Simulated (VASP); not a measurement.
# ScAl3N4 (P6/mmm) in VASP: relaxation of cell and atoms with PBE

Aim: the relaxation of cell and atoms of ScAl3N4 with PBE.

Program: VASP 6.6.1. These are calculated values, not measurements. Logs are shortened: lines on timing, memory, paths and dates and some standing lists are left out, and cuts for length are marked.

### Step 1. The cell of the first run

The structure is hexagonal, space group P6/mmm (No. 191). The conventional cell has a = 5.021 Å, b = 5.021 Å, c = 4.764 Å, α = 90.00°, β = 90.00°, γ = 120.00°. Sc (site symmetry 6/mmm) has 2 N at 1.70 Å within 2.3 Å. Al (site symmetry mmm) has 2 N at 1.45 Å within 1.9 Å. N (site symmetry 6mm) has 1 N at 1.37 Å and 1 Sc at 1.70 Å within 1.8 Å. Within 1.9 Å of N (site symmetry -6m2) lie 3 Al at 1.45 Å.

The cell was generated, and may not be a known phase.

### Step 2. Relaxation of cell and atoms, PBE

File INCAR:

```
PREC     = Accurate       # precision mode
ENCUT    = 600            # plane-wave cutoff, eV
EDIFF    = 1E-7           # SCF threshold, eV
ISMEAR   = 0              # smearing method
SIGMA    = 0.15           # smearing width, eV
LREAL    = F              # projectors in reciprocal space
LASPH    = T              # aspherical terms in the spheres
NELM     = 120            # most SCF steps
ALGO     = Normal         # electronic algorithm
ISIF     = 3              # what is computed and relaxed
LWAVE    = F              # write WAVECAR
LCHARG   = F              # write CHGCAR
GGA      = PE             # functional
IBRION   = 2              # ionic algorithm
NSW      = 36             # ionic steps
EDIFFG   = -0.08          # ionic threshold
GGA_COMPAT= F            
NELMIN   = 4
```

File KPOINTS:

```
regular mesh
0
Gamma
  3 3 3
```

File POSCAR:

```
ScAl3N4
1.0
    5.0211868700      0.0000000000      0.0000000000
   -2.5105934400      4.3484753900      0.0000000000
    0.0000000000      0.0000000000      4.7636190900
Sc Al N
1 3 4
Direct
    0.0000000000      0.0000000000      0.0000000000
    0.5000000000      0.0000000000      0.5000000000
    0.0000000000      0.5000000000      0.5000000000
    0.5000000000      0.5000000000      0.5000000000
    0.0000000000      0.0000000000      0.3565744600
    0.0000000000      0.0000000000      0.6434255400
    0.3333333300      0.6666666700      0.5000000000
    0.6666666700      0.3333333300      0.5000000000
```

Potentials or basis: VASP PAW PBE potentials, release 64 (Sc_sv, Al, N).

Launch:

```console
$ cat potpaw_PBE.64/Sc_sv/POTCAR potpaw_PBE.64/Al/POTCAR potpaw_PBE.64/N/POTCAR > POTCAR
$ mpirun -np 1 vasp_std > vasp.out
```

OUTCAR:

```text
PREC = Accurate
   ENCUT = 600
   EDIFF = 1E-7
   ISMEAR = 0
   LREAL = F
   LASPH = T
   NELM = 120
   ISIF = 3
   GGA = PE
   IBRION = 2
   NSW = 36
   EDIFFG = -0.08
   NELMIN = 4

 ion  position               nearest neighbor table
   1  0.000  0.000  0.000-   5 1.70   6 1.70
   2  0.500  0.000  0.500-   7 1.45   8 1.45   3 2.51   3 2.51   4 2.51   4 2.51
   3  0.000  0.500  0.500-   7 1.45   8 1.45   4 2.51   4 2.51   2 2.51   2 2.51
   4  0.500  0.500  0.500-   7 1.45   8 1.45   3 2.51   3 2.51   2 2.51   2 2.51
   5  0.000  0.000  0.357-   6 1.37   1 1.70
   6  0.000  0.000  0.643-   5 1.37   1 1.70
   7  0.333  0.667  0.500-   3 1.45   2 1.45   4 1.45
   8  0.667  0.333  0.500-   3 1.45   2 1.45   4 1.45

  LATTYP: Found a hexagonal cell.
 ALAT       =     5.0211868700
 C/A-ratio  =     0.9487038052

  Lattice vectors:

 A1 = (   5.0211868700,   0.0000000000,   0.0000000000)
 A2 = (  -2.5105934400,   4.3484753900,   0.0000000000)
 A3 = (   0.0000000000,   0.0000000000,   4.7636190900)

Analysis of symmetry for initial positions (statically):
=====================================================================
 Subroutine PRICEL returns:
 Original cell was already a primitive cell.

 Routine SETGRP: Setting up the symmetry group for a
 hexagonal supercell.

 Subroutine GETGRP returns: Found 24 space group operations
 (whereof 24 operations were pure point group operations)
 out of a pool of 24 trial point group operations.

The static configuration has the point symmetry D_6h.

Analysis of symmetry for dynamics (positions and initial velocities):
=====================================================================
 Subroutine PRICEL returns:
 Original cell was already a primitive cell.

 Routine SETGRP: Setting up the symmetry group for a
 hexagonal supercell.

 Subroutine GETGRP returns: Found 24 space group operations
 (whereof 24 operations were pure point group operations)
 out of a pool of 24 trial point group operations.

The dynamic configuration has the point symmetry D_6h.

 Subroutine INISYM returns: Found 24 space group operations
 (whereof 24 operations are pure point group operations),
 and found     1 'primitive' translations

----------------------------------------------------------------------------------------

                                     Primitive cell

  volume of cell :     104.0113

  direct lattice vectors                    reciprocal lattice vectors
     5.021186870  0.000000000  0.000000000     0.199156101  0.114982829  0.000000000
    -2.510593440  4.348475390  0.000000000     0.000000000  0.229965657  0.000000000
     0.000000000  0.000000000  4.763619090     0.000000000  0.000000000  0.209924425

  length of vectors
     5.021186870  5.021186875  4.763619090     0.229965657  0.229965657  0.209924425

  position of ions in fractional coordinates (direct lattice)
     0.000000000  0.000000000  0.000000000
     0.500000000  0.000000000  0.500000000
     0.000000000  0.500000000  0.500000000
     0.500000000  0.500000000  0.500000000
     0.000000000  0.000000000  0.356574460
     0.000000000  0.000000000  0.643425540
     0.333333330  0.666666670  0.500000000
     0.666666670  0.333333330  0.500000000

  ion indices of the primitive-cell ions
   primitive index   ion index
                 1           1
                 2           2
                 3           3
                 4           4
                 5           5
                 6           6
                 7           7
                 8           8

----------------------------------------------------------------------------------------

 KPOINTS: regular mesh

Automatic generation of k-mesh.
 Grid dimensions read from file:
 generate k-points for:    3    3    3

 Generating k-lattice:

  Cartesian coordinates                     Fractional coordinates (reciprocal lattice)
     0.066385367  0.038327610  0.000000000     0.333333333 -0.000000000  0.000000000
     0.000000000  0.076655219  0.000000000     0.000000000  0.333333333  0.000000000
     0.000000000  0.000000000  0.069974808     0.000000000  0.000000000  0.333333333

  Length of vectors
     0.076655219  0.076655219  0.069974808

  Shift w.r.t. Gamma in fractional coordinates (k-lattice)
     0.000000000  0.000000000  0.000000000

 Subroutine IBZKPT returns following result:
 ===========================================

 Found      6 irreducible k-points:

 Following reciprocal coordinates:
            Coordinates               Weight
  0.000000  0.000000  0.000000      1.000000
  0.333333 -0.000000  0.000000      6.000000
  0.333333  0.333333  0.000000      2.000000
  0.000000  0.000000  0.333333      2.000000
  0.333333 -0.000000  0.333333     12.000000
  0.333333  0.333333  0.333333      4.000000
   k-points           NKPTS =      6   k-points in BZ     NKDIM =      6   number of bands    NBANDS=     25
   number of dos      NEDOS =    301   number of ions     NIONS =      8
   total plane-waves  NPLWV =  64000
   dimension x,y,z NGX =    40 NGY =   40 NGZ =   40
   dimension x,y,z NGXF=    80 NGYF=   80 NGZF=   80
   ions per type =               1   3   4
   NGX,Y,Z   is equivalent  to a cutoff of  13.24, 13.24, 13.96 a.u.
   NGXF,Y,Z  is equivalent  to a cutoff of  26.49, 26.49, 27.92 a.u.
 SYSTEM =  unknown system
   PREC   = accura    normal or accurate (medium, high low for compatibility)
   ISTART =      0    job   : 0-new  1-cont  2-samecut
   ICHARG =      2    charge: 1-file 2-atom 10-const
   ISPIN  =      1    spin polarized calculation?
   LNONCOLLINEAR =      F non collinear calculations
   LSORBIT =      F    spin-orbit coupling
   LASPH  =      T    aspherical Exc in radial PAW
   ENCUT  =  600.0 eV  44.10 Ry    6.64 a.u.  10.03 10.03  9.51*2*pi/ulx,y,z
   NELM   =    120;   NELMIN=  4; NELMDL= -5     # of ELM steps
   EDIFF  = 0.1E-06   stopping-criterion for ELM
   LREAL  =      F    real-space projection
   EDIFFG = -.8E-01   stopping-criterion for IOM
   NSW    =     36    number of steps for IOM
   IBRION =      2    ionic relax: 0-MD 1-quasi-New 2-CG
   NFREE  =      1    steps in history (QN), initial steepest desc. (CG)
   ISIF   =      3    stress and relaxation
   ISYM   =      2    0-nonsym 1-usesym 2-fastsym
   POTIM  = 0.5000    time-step for ionic-motion
   TEBEG  =    0.0;   TEEND  =   0.0 temperature during run
   PSTRESS=    0.0 pullay stress
   NELECT =      40.0000    total number of electrons
   NUPDOWN=      -1.0000    fix difference up-down
   EMIN   =  10.00;   EMAX   =-10.00  energy-range for DOS
   EFERMI =   0.00;   METHOD = LEGACY
   ISMEAR =     0;   SIGMA  =   0.15  broadening in eV -4-tet -1-fermi 0-gaus
   EFERMI_NEDOS =   21; number of points for ismear=-14 and -15
   IALGO  =     38    algorithm
   IMIX   =      4    mixing-type and parameters
     AMIX     =   0.40;   BMIX     =  1.00
     AMIX_MAG =   1.60;   BMIX_MAG =  1.00
  volume/ion in A,a.u.               =      13.00        87.74
  Fermi-wavevector in a.u.,A,eV,Ry     =   1.190514  2.249746 19.283874  1.417325
  Thomas-Fermi vector in A             =   2.326597
   LORBIT       =      0    0 simple, 1 ext, 2 COOP (PROOUT), +10 PAW based schemes
   GGA     = PE    functional components
   LHFCALC =     F    Hartree Fock is set to
   AEXX    =    0.0000 exact exchange contribution
   IVDW    =     0    specifies the selected vdW correction
   LEPSILON=     F    determine dielectric tensor
   LRPA    =     F    only Hartree local field effects (RPA)
 conjugate gradient relaxation of ions
 non-spin polarized calculation
 Gauss-broadening in eV      SIGMA  =   0.15
  energy-cutoff  :      600.00
  volume of cell :      104.01
 maximum number of plane-waves:      3489
   NGX = 21   NGY = 21   NGZ = 19

--------------------------------------- Ionic step        1  -------------------------------------------

 number of electron      40.0000003 magnetization

 Free energy of the ion-electron system (eV)
  ---------------------------------------------------
  ext. energy  EPLUGINS =         0.00000000
  ---------------------------------------------------
  free energy    TOTEN  =       -35.57535746 eV

  energy without entropy =      -35.55538576  energy(sigma->0) =      -35.56537161

 E-fermi :   6.4419     XC(G=0):  -9.8558

 val. band max:        6.3738311893   @ k =   0.3333   0.3333   0.0000
 cond. band min:       6.8635197680   @ k =   0.3333  -0.0000   0.0000
 fundamental gap:      0.4896885788
 Fermi energy:         6.4419470422

 k-point     1 :       0.0000    0.0000    0.0000
  band No.  band energies     occupation
      1     -42.0610      2.00000
      2     -21.6839      2.00000
      3     -20.8171      2.00000
      4     -20.8171      2.00000
      5     -14.0675      2.00000
      6     -12.2531      2.00000
[... 276 lines left out ...]
  FREE ENERGIE OF THE ION-ELECTRON SYSTEM (eV)
  ---------------------------------------------------
  free  energy   TOTEN  =       -47.9679205013 eV

  energy  without entropy=      -47.9090710649  energy(sigma->0) =      -47.93849578

[... ionic steps 4 to 12 ...]

--------------------------------------- Ionic step       13  -------------------------------------------

 number of electron      39.9999989 magnetization

------------------------ aborting loop because EDIFF is reached ----------------------------------------

  FORCE on cell =-STRESS in cart. coord.  units (eV):
  Direction    XX          YY          ZZ          XY          YZ          ZX
  --------------------------------------------------------------------------------------
  -------------------------------------------------------------------------------------
  Total        0.5335072      0.5335072      0.3567887     -0.0000000     -0.0000000      0.0000000
  in kB        5.2040417      5.2040417      3.4802585     -0.0000000     -0.0000000      0.0000000
  external PRESSURE =       4.6294473 kB  Pullay stress =       0.0000000 kB
[... 69 lines left out ...]
  energy  without entropy=      -49.3308292945  energy(sigma->0) =      -49.33976454

--------------------------------------- Ionic step       15  -------------------------------------------

 number of electron      39.9999989 magnetization

 Free energy of the ion-electron system (eV)
  ---------------------------------------------------
  ext. energy  EPLUGINS =         0.00000000
  ---------------------------------------------------
  free energy    TOTEN  =       -49.36345730 eV

  energy without entropy =      -49.34432839  energy(sigma->0) =      -49.35389284

 E-fermi :   3.0445     XC(G=0):  -8.1646

 val. band max:        3.0301496745   @ k =   0.3333   0.3333   0.3333
 cond. band min:       3.2385810617   @ k =   0.3333   0.3333   0.0000
 fundamental gap:      0.2084313872
 Fermi energy:         3.0444724154

 k-point     1 :       0.0000    0.0000    0.0000
  band No.  band energies     occupation
      1     -46.4340      2.00000
      2     -25.2647      2.00000
      3     -25.2647      2.00000
      4     -24.9282      2.00000
      5     -16.4759      2.00000
      6     -13.7296      2.00000
[... 192 lines left out ...]
  FREE ENERGIE OF THE ION-ELECTRON SYSTEM (eV)
  ---------------------------------------------------
  free  energy   TOTEN  =       -49.3634572994 eV

  energy  without entropy=      -49.3443283889  energy(sigma->0) =      -49.35389284

 reached required accuracy - stopping structural energy minimisation
```

Wall time 14 min (1 thread of Intel Xeon 8481C, shared host); peak memory 0.26 GiB.

Results:

| Quantity | Value |
| --- | --- |
| Free energy | -49.3635 eV |
| Relaxed volume | 20.59 Å³/atom |
| Relaxed cell | a = 6.035 Å, b = 6.035 Å, c = 5.222 Å, α = 90.00°, β = 90.00°, γ = 120.00° |
| Space group after relaxing (to 0.1 Å) | P6/mmm (No. 191) |
| Pressure after relaxing | 0.0 GPa |
| Largest force after relaxing | 0.010 eV/Å |
| Band gap on the k mesh | zero (bands 20 and 21 overlap by 0.18 eV) |

Forces on the atoms (eV/Å):
```
Sc   0.000  0.000  0.000
Al   0.000  0.000  0.000
Al   0.000  0.000  0.000
Al   0.000  0.000  0.000
N    0.000  0.000  0.010
N    0.000  0.000 -0.010
N    0.000  0.000  0.000
N    0.000  0.000  0.000
```

Stress tensor (GPa, compression positive):
```
 0.09  0.00  0.00
 0.00  0.09  0.00
 0.00  0.00 -0.08
```

Final structure:
```yaml
crystal:
  lattice:
    - [6.03492, 0.00000, 0.00000]
    - [-3.01746, 5.22640, 0.00000]
    - [0.00000, 0.00000, 5.22232]
  atoms:
    - { symbol: Sc, position: [0.00000, 0.00000, 0.00000] }
    - { symbol: Al, position: [0.50000, 0.00000, 0.50000] }
    - { symbol: Al, position: [0.00000, 0.50000, 0.50000] }
    - { symbol: Al, position: [0.50000, 0.50000, 0.50000] }
    - { symbol: N, position: [0.00000, 0.00000, 0.37345] }
    - { symbol: N, position: [0.00000, 0.00000, 0.62655] }
    - { symbol: N, position: [0.33333, 0.66667, 0.50000] }
    - { symbol: N, position: [0.66667, 0.33333, 0.50000] }
```

Levels at points of the mesh, in eV from the Fermi level:
| k point | band 18 | band 19 | band 20 | band 21 | band 22 | band 23 |
| --- | --- | --- | --- | --- | --- | --- |
| (0.00, 0.00, 0.00) | -2.31 | -0.95 | -0.95 | 1.08 | 1.08 | 2.00 |

Caveat: the k points lie up to 0.40 Å⁻¹ apart in the final cell; the volume moved by over 15 % at a fixed basis, so the end points are rough; semilocal functionals underestimate gaps, and a narrow one can read as zero.

The gap in the log of VASP goes by the Fermi energy; the results here count the filled bands.